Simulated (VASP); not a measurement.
PbS, 2 atoms in the cell. It takes space group Fm-3m (No. 225, cubic). The conventional cell has a = 5.974 Å, b = 5.974 Å, c = 5.974 Å, α = 90.00°, β = 90.00°, γ = 90.00°. Within 3.9 Å of Pb (site symmetry m-3m) lie 6 S at 2.99 Å. Within 3.9 Å of S (site symmetry m-3m) lie 6 Pb at 2.99 Å. 

```yaml
Program: VASP 6.6.1
Task: G0W0 quasiparticle levels
Functional: PBE
Potentials_or_basis: VASP PAW PBE potentials, release 64 (Pb_d_GW, S_GW)
Cutoff: 500 eV
k_mesh: 4 × 4 × 4
Occupations: gaussian, width 0.01 eV
Spin: no spin polarisation
Dipole_correction: no
GW_scheme: G0W0
GW_iterations: 1
Cutoff_of_the_response_function: 60
Frequency_points: 48
Empty_bands: 70
Further_INCAR_settings: ALGO = EVGW0; EDIFF = 1e-08; NBANDS = 81
```

Potentials or basis: VASP PAW PBE potentials, release 64 (Pb_d_GW, S_GW).

The run is started by

```console
$ cat potpaw_PBE.64/Pb_d_GW/POTCAR potpaw_PBE.64/S_GW/POTCAR > POTCAR
$ cp INCAR.step1 INCAR
$ mpirun -np 1 vasp_std > vasp.out
$ cp INCAR.step2 INCAR
$ mpirun -np 1 vasp_std > vasp.out
$ cp INCAR.step3 INCAR
$ mpirun -np 1 vasp_std > vasp.out
```

Hardware: 1 thread of Intel Xeon 6975P-C (shared host).

Task: Estimate the wall time of this run.

Result: It took 4.3 min on 1 thread of Intel Xeon 6975P-C (shared host), peak memory 0.56 GiB. Counts: k points 8.
